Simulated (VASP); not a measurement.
The system is Mn2RuSe4.

```
Mn Ru Se
1.0
     4.63364    0.00000    0.00000
     0.00000    4.63364    0.00000
     0.00000    0.00000    7.21402
Mn Ru Se
2 1 4
Direct
  0.00000 0.00000 0.82388
  0.00000 0.00000 0.17612
  0.00000 0.00000 0.50000
  0.00000 0.50000 0.50000
  0.50000 0.00000 0.50000
  0.50000 0.50000 0.85764
  0.50000 0.50000 0.14236
```

The cell was generated, and may not be a known phase.

| Quantity | Value |
| --- | --- |
| Program | VASP 6.6.1 |
| Task | relaxation of cell and atoms |
| Functional | PBE |
| Potentials or basis | VASP PAW PBE potentials, release 64 (Mn_pv, Ru_pv, Se) |
| Cutoff | 600 eV |
| k mesh | 3 × 3 × 2 |
| Occupations | gaussian, width 0.15 eV |
| Spin | collinear spin, ferromagnetic start |
| Starting moments | [4.0, 4.0, 1.0, 0.0, 0.0, 0.0, 0.0] μB |

At the start: pressure 12.4 GPa; volume 22.13 Å³/atom.

Q: Where does the relaxation end?

A: Over 14 steps the energy falls by 247.6 meV/atom and the volume is 25.38 Å³/atom (+14.7 %); space group P4/mmm (No. 123, to 0.1 Å) before and after; moment 9.76 μB per cell.

The path:
```tsv
step	energy change (eV)	largest force (eV/Å)	pressure (GPa)	volume (Å³)
1	0.0000	6.1537	12.36	154.89
2	-0.5414	1.0408	-6.24	195.32
3	-1.3717	0.9088	-0.62	172.04
4	-1.3744	0.8612	-0.43	171.57
5	-1.3763	0.7807	-0.13	170.84
6	-1.5303	0.7589	0.15	171.17
7	-1.6488	0.7048	1.04	171.40
8	-1.6509	0.6892	1.27	171.41
9	-1.7228	0.2048	-0.22	177.59
10	-1.7243	0.1761	-0.42	178.58
11	-1.7275	0.1775	0.31	177.06
12	-1.7282	0.1262	0.08	177.51
13	-1.7307	0.0910	0.10	177.55
14	-1.7334	0.0315	0.13	177.65
```

Final structure:
```
CELL_PARAMETERS angstrom
4.58463 0.00000 0.00000
0.00000 4.58463 0.00000
0.00000 0.00000 8.45187
ATOMIC_POSITIONS crystal
Mn 0.00000 0.00000 0.81688
Mn 0.00000 0.00000 0.18312
Ru 0.00000 0.00000 0.50000
Se 0.00000 0.50000 0.50000
Se 0.50000 0.00000 0.50000
Se 0.50000 0.50000 0.85577
Se 0.50000 0.50000 0.14423
```

Caveat: the k points lie up to 0.46 Å⁻¹ apart in the final cell; a cell axis changed by over 15 % at a fixed basis, so the end point is rough; the run started ferromagnetic, and an antiferromagnetic order may lie lower in energy.

The PBE cell relaxation behind this (7 atoms in its input) took 83 min (wall time) on one MPI rank of Intel Xeon 8259CL. Launch command: `mpirun -np 1 vasp_std > vasp.out`. The host was shared with other jobs, which can slow a run.
